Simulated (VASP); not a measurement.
The system is Nb2InSe.

```xyz
4
Lattice="4.0338 0.0000 0.0000 -2.0169 3.4934 0.0000 0.0000 0.0000 6.0189" Properties=species:S:1:pos:R:3 pbc="T T T"
Nb    2.0169    1.1645    4.4255
Nb    2.0169    1.1645    1.5934
In    0.0000    0.0000    0.0000
Se    0.0000    2.3289    3.0094
```

The cell was generated, and may not be a known phase.

| Quantity | Value |
| --- | --- |
| Program | VASP 6.6.1 |
| Task | relaxation of cell and atoms |
| Functional | PBE |
| Potentials or basis | VASP PAW PBE potentials, release 64 (Nb_sv, In_d, Se) |
| Cutoff | 600 eV |
| k mesh | 6 × 6 × 4 |
| Occupations | gaussian, width 0.1 eV |
| Spin | no spin polarisation |

At the start: pressure -0.8 GPa; volume 21.20 Å³/atom.

Q: How do energy, volume and symmetry change on relaxing?

A: Over 25 steps the energy falls by 414.1 meV/atom and the volume is 18.99 Å³/atom (-10.5 %); space group P-6m2 (No. 187, to 0.1 Å) before and after.

Step by step:
```tsv
step	energy change (eV)	largest force (eV/Å)	pressure (GPa)	volume (Å³)
1	0.0000	0.5983	-0.78	84.82
2	-0.0856	0.3910	0.45	83.52
3	-0.1713	0.3975	4.98	80.10
4	-0.2129	0.4439	4.02	80.49
5	-0.3436	0.5263	1.51	81.59
6	-0.6382	0.6774	-2.25	83.47
7	-0.9944	1.2760	-6.49	86.00
8	-0.9916	1.1595	-6.10	85.64
9	-1.0366	1.2422	-6.24	85.51
10	-1.0486	1.3086	-6.22	85.39
11	-1.1023	1.3663	-5.26	84.39
12	-1.2280	1.5373	-1.97	81.42
13	-1.2907	1.8435	6.72	75.70
14	-1.3014	1.7700	4.02	77.25
15	-1.3735	1.5062	3.65	76.92
16	-1.5269	0.8133	3.03	75.90
17	-1.5515	0.9452	3.99	73.86
18	-1.5992	0.1035	3.11	74.94
19	-1.6018	0.1113	3.23	74.70
20	-1.6341	0.1588	0.07	76.20
21	-1.6373	0.1837	-1.28	76.90
22	-1.6485	0.1210	-0.99	76.65
23	-1.6563	0.0217	-0.45	76.24
24	-1.6563	0.0128	-0.39	76.20
25	-1.6566	0.0038	0.11	75.94
```

Final structure:
```xyz
4
Lattice="3.2196 0.0000 0.0000 -1.6098 2.7883 0.0000 0.0000 0.0000 8.4595" Properties=species:S:1:pos:R:3 pbc="T T T"
Nb    1.6098    0.9294    6.0877
Nb    1.6098    0.9294    2.3718
In   -1.6098    2.7883    0.0000
Se    0.0000    1.8589    4.2297
```

Caveat: a cell axis changed by over 15 % at a fixed basis, so the end point is rough.

Timing: the PBE cell relaxation behind this (4 atoms in its input) took 16 min (wall time) on one MPI rank of AMD EPYC 7R13 (Zen 3). Launch command: `mpirun -np 1 vasp_std > vasp.out`. The host was shared with other jobs.
